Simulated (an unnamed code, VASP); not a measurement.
## Zn2GeN3: VASP beside the unnamed code

INCAR

```
SYSTEM = Zn2GeN3
  PREC = Accurate
  ENCUT = 600
  EDIFF = 1E-6
  ISMEAR = 0
  SIGMA = 0.1
  LREAL = .False.
  LASPH = .True.
  NELM = 80
  ALGO = Normal
  ISIF = 3
  LWAVE = .False.
  LCHARG = .False.
  GGA = PE
  IBRION = 2
  NSW = 90
  EDIFFG = -0.04
```

File KPOINTS:

```
Automatic mesh
0
Gamma
  6 6 2
  0 0 0
```

Contents of POSCAR:

```
Zn2GeN3
1.0
    3.3756742500      0.0000000000      0.0000000000
   -1.6878371300      2.9234196600      0.0000000000
    0.0000000000      0.0000000000      8.3763732200
Zn Ge N
2 1 3
Direct
    0.3333333300      0.6666666700      0.8271350300
    0.6666666700      0.3333333300      0.1728649700
    0.0000000000      0.0000000000      0.5000000000
    0.3333333300      0.6666666700      0.3480919900
    0.6666666700      0.3333333300      0.6519080100
    0.0000000000      0.0000000000      0.0000000000
```

Input for the unnamed code:

```yaml
crystal:
  lattice:
    - [3.37567425, 0.0, 0.0]
    - [-1.68783713, 2.92341966, 0.0]
    - [0.0, 0.0, 8.37637322]
  atoms:
    - { symbol: Zn, position: [0.33333333, 0.66666667, 0.82713503] }
    - { symbol: Zn, position: [0.66666667, 0.33333333, 0.17286497] }
    - { symbol: Ge, position: [0.0, 0.0, 0.5] }
    - { symbol: "N", position: [0.33333333, 0.66666667, 0.34809199] }
    - { symbol: "N", position: [0.66666667, 0.33333333, 0.65190801] }
    - { symbol: "N", position: [0.0, 0.0, 0.0] }
basis:
  ecutwfc: 420
kpoints:
  mp_grid: { grid: [6, 6, 2] }
hamiltonian:
  xc: pbe
scf:
  occupations: { method: gaussian, width: 0.1 }
  lower_state_search: "off"
output:
  forces: true
  stress: true
  eigenvalues: true
relax:
  adjacent_minimum: "off"
  f_tol: 0.04
  max_steps: 70
  cell: { stress_tol: 0.4 }
```

Change from the starting cell: species swapped into the Sn2GeTe3 type (P-3m1, No. 164).

Alike in both runs: task relaxation of cell and atoms; functional PBE; k mesh 6 × 6 × 2; occupations gaussian, width 0.1 eV; no spin polarisation.

|  | VASP | unnamed code |
| --- | --- | --- |
| version | VASP 6.6.1 | unnamed code |
| potentials or method | VASP PAW PBE potentials, release 64 (Zn, Ge_d, N), cutoff 600 eV | scalar-relativistic, plane waves, PAW |
| valence electrons in the cell | 53 | 53 |

The unnamed code gave:

| Property | Result |
| --- | --- |
| gap on the k mesh at the Fermi level, each at its own relaxed structure (eV) | none |
| relaxed volume (Å³/atom) | 9.98 |
| relaxed length of the cell vector where the two differ most in proportion (Å) | 7.680 |

Which values does VASP return?

gap on the k mesh at the Fermi level, each at its own relaxed structure (eV): none; relaxed volume (Å³/atom): 10.00; relaxed length of the cell vector where the two differ most in proportion (Å): 7.694.

A gap of «none» marks a metal or a gap that the smearing closes.

The k mesh is coarse, so the values compare programs but aren't converged. Noted on VASP's run: the volume moved by over 15 %.

Time and hardware:

|  | VASP | unnamed code |
| --- | --- | --- |
| wall time | not given | 12 s |
| run on | 1 core | 1 thread |
| processor | Intel Xeon Platinum 8488C (Sapphire Rapids) | Intel Xeon 6975P-C (Granite Rapids) |
| launch command | `mpirun -np 1 vasp_std > vasp.out` | `dft run input.yaml --threads 1 --pin off --max-ram 2560MiB --backend cpu --events-out ev --progress --plain --runs-dir out` |

Each run was timed once on a shared host, so it is rough. The unnamed code's time covers its whole relaxation, of 8 steps. The unnamed code was a development build.
